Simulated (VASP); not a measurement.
A run of VASP 6.6.1 is set up as follows.

Contents of INCAR:

```
SYSTEM = BeH2
  PREC = Accurate
  ENCUT = 600
  EDIFF = 1E-6
  ISMEAR = 0
  SIGMA = 0.05
  LREAL = .False.
  LASPH = .True.
  NELM = 120
  ALGO = Normal
  ISIF = 2
  LWAVE = .False.
  LCHARG = .True.
  GGA = PE
  LELF = .True.
  LVHAR = .True.
  NBANDS = 9
  GGA_COMPAT = .False.
```

Contents of KPOINTS:

```
Automatic mesh
0
Gamma
  8 8 8
  0 0 0
```

File POSCAR:

```
BeH2
1.0
    0.0000000000      1.9808470287      1.9808470287
    1.9808470287      0.0000000000      1.9808470287
    1.9808470287      1.9808470287      0.0000000000
Be H
1 2
Direct
    0.0000000000      0.0000000000      0.0000000000
    0.2500000000      0.2500000000      0.2500000000
    0.7500000000      0.7500000000      0.7500000000
```

Potentials or basis: VASP PAW PBE potentials, release 64 (Be, H).

Launch:

```sh
$ cat potpaw_PBE.64/Be/POTCAR potpaw_PBE.64/H/POTCAR > POTCAR
$ mpirun -np 1 vasp_std > vasp.out
```

Task: Estimate the pressure.

Result: -0.7 GPa.

Task: Estimate the band gap on the k mesh.

Result: Zero (band 2 reaches 9.04 eV, above the bottom of band 3 at 4.29 eV).

The PBE single point behind this (3 atoms in its input) took 5.3 s on one MPI rank of Intel Xeon Platinum 8488C (Sapphire Rapids). The host was shared with other jobs, which can slow a run.
